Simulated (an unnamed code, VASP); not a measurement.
# CaO: VASP beside the unnamed code

File POSCAR:

```
CaO
1.0
    0.0000000000      2.4035556960      2.4035556960
    2.4035556960      0.0000000000      2.4035556960
    2.4035556960      2.4035556960      0.0000000000
Ca O
1 1
Direct
    0.0000000000      0.0000000000      0.0000000000
    0.5000000000      0.5000000000      0.5000000000
```

The input INCAR.step1:

```
  ALGO = Normal
  EDIFF = 1E-5
  ENCUT = 520
  GGA = PE
  ISIF = 2
  ISMEAR = -1
  LASPH = True
  LCHARG = False
  LREAL = False
  LWAVE = True
  NBANDS = 15
  NELM = 60
  PREC = Accurate
  SIGMA = 0.05
```

File INCAR.step2:

```
  AEXX = 0.15
  ALGO = Normal
  EDIFF = 1E-6
  ENCUT = 520
  GGA = PE
  ISIF = 2
  ISMEAR = -1
  ISTART = 1
  LASPH = True
  LCHARG = False
  LHFCALC = True
  LREAL = False
  LWAVE = False
  NBANDS = 15
  NELM = 60
  PREC = Accurate
  PRECFOCK = Normal
  SIGMA = 0.05
```

The input KPOINTS:

```
k-points
0
Gamma
  6 6 6
```

Contents of input.yaml:

```yaml
crystal:
  lattice:
    - [0.0, 2.403555696, 2.403555696]
    - [2.403555696, 0.0, 2.403555696]
    - [2.403555696, 2.403555696, 0.0]
  atoms:
    - { symbol: Ca, position: [0.0, 0.0, 0.0] }
    - { symbol: O, position: [0.5, 0.5, 0.5] }
hamiltonian:
  xc: { exchange: pbe, correlation: pbe, exx: { coeff: 0.15 } }
  pseudopotentials: { kind: paw }
kpoints:
  mp_grid: { grid: [6, 6, 6] }
scf:
  occupations: { method: fermi_dirac, width: 0.05 }
output:
  forces: true
  stress: true
  eigenvalues: true
```

Alike in both runs: task single point; functional PBE-based global hybrid with a share of 0.15 of exact exchange; k mesh 6 × 6 × 6; occupations fermi-dirac, width 0.05 eV; no spin polarisation.

|  | VASP | unnamed code |
| --- | --- | --- |
| version | VASP 6.6.1 | unnamed code |
| potentials or method | VASP PAW PBE potentials, release 64 (Ca_sv, O) | unnamed-code PAW |
| plane-wave cutoff (eV) | 520 | 420 |
| valence electrons in the cell | 16 | 16 |

VASP gave:

```
gap on the k mesh at the Fermi level (eV) : 5.07
least direct gap on the mesh (eV)         : 5.48
pressure (GPa)                            : 0.8
```

Problem. Estimate the unnamed code's values.

Solution. gap on the k mesh at the Fermi level (eV): 5.08; least direct gap on the mesh (eV): 5.49; pressure (GPa): 0.2.

VASP's potentials were made for PBE, not for PBE-based global hybrid.

Time and hardware:

- unnamed code: 17 s of wall time on 1 thread of an Intel Xeon at 2.3 GHz, started by `dft run input.yaml --threads 1 --pin off --max-ram 3584MiB --backend cpu --events-out ev --progress --plain --runs-dir out`.

Each run was timed once on a host shared with other jobs, which can slow it. A time includes anything else that the run computed. The unnamed code was a development build. These times show the scale of the cost.
